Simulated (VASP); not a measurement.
Write the native input for VASP 6.6.1 that does the following.

* Task: single point
* Functional: r2SCAN
* Dispersion: rVV10
* Potentials or basis: VASP PAW PBE potentials, release 64 (S, Mo_sv, B, P)
* Cutoff: 460 eV
* k mesh: 12 × 12 × 1
* Occupations: gaussian, width 0.04 eV
* Spin: no spin polarisation
* Dipole correction: yes
* Further INCAR settings: ALGO = Normal; EDIFF = 1e-06; NBANDS = 25

BMoPS2 (an interface model) (r.s):

```
CELL_PARAMETERS angstrom
3.18728 0.00000 0.00000
-1.59364 2.76027 0.00000
0.00000 0.00000 21.32000
ATOMIC_POSITIONS crystal
S 0.66667 0.33333 0.34930
S 0.66667 0.33333 0.49486
Mo 0.33333 0.66667 0.42207
B 0.33333 0.66667 0.65275
P 0.00000 0.00000 0.65231
```

The input as run:

POSCAR

```
BMoPS2
1.0
    3.1872808106      0.0000000000      0.0000000000
   -1.5936404053      2.7602661510      0.0000000000
    0.0000000000      0.0000000000     21.3200000000
S Mo B P
2 1 1 1
Direct
    0.6666666667      0.3333333333      0.3493007549
    0.6666666667      0.3333333333      0.4948633329
    0.3333333333      0.6666666667      0.4220704424
    0.3333333333      0.6666666667      0.6527522988
    0.0000000000      0.0000000000      0.6523077301
```

INCAR.step1

```
  ALGO = Normal
  DIPOL = 0.5 0.5 0.514
  EDIFF = 1E-5
  ENCUT = 460
  GGA = PE
  GGA_COMPAT = False
  IDIPOL = 3
  ISMEAR = 0
  LASPH = True
  LCHARG = False
  LDIPOL = True
  LREAL = False
  LWAVE = True
  NBANDS = 25
  NELM = 120
  NELMDL = -8
  PREC = Accurate
  SIGMA = 0.04
```

INCAR.step2

```
  ALGO = Normal
  BPARAM = 11.95
  CPARAM = 0.0093
  DIPOL = 0.5 0.5 0.514
  EDIFF = 1E-6
  ENCUT = 460
  GGA_COMPAT = False
  IDIPOL = 3
  ISIF = 2
  ISMEAR = 0
  ISTART = 1
  IVDW_NL = 2
  LASPH = True
  LCHARG = False
  LDIPOL = True
  LMIXTAU = True
  LREAL = False
  LUSE_VDW = True
  LWAVE = False
  METAGGA = R2SCAN
  NBANDS = 25
  NELM = 120
  PREC = Accurate
  SIGMA = 0.04
```

KPOINTS

```
k-points
0
Gamma
  12 12 1
```

Potentials or basis: VASP PAW PBE potentials, release 64 (S, Mo_sv, B, P).

Command:

```console
$ cat potpaw_PBE.64/S/POTCAR potpaw_PBE.64/Mo_sv/POTCAR potpaw_PBE.64/B/POTCAR potpaw_PBE.64/P/POTCAR > POTCAR
$ cp INCAR.step1 INCAR
$ mpirun -np 1 vasp_std > vasp.out
$ cp INCAR.step2 INCAR
$ mpirun -np 1 vasp_std > vasp.out
```

It gave:

```
Largest force          : 0.009 eV/Å
Band gap on the k mesh : 1.06 eV, direct
```

Caveat: the PAW data sets were made with another functional, which shifts forces and pressure a little.

Run time: 6.4 min on 1 thread of Intel(R) Xeon(R) Platinum 8375C CPU @ 2.90GHz (Ice Lake), on a shared host, peak memory 0.66 GiB.
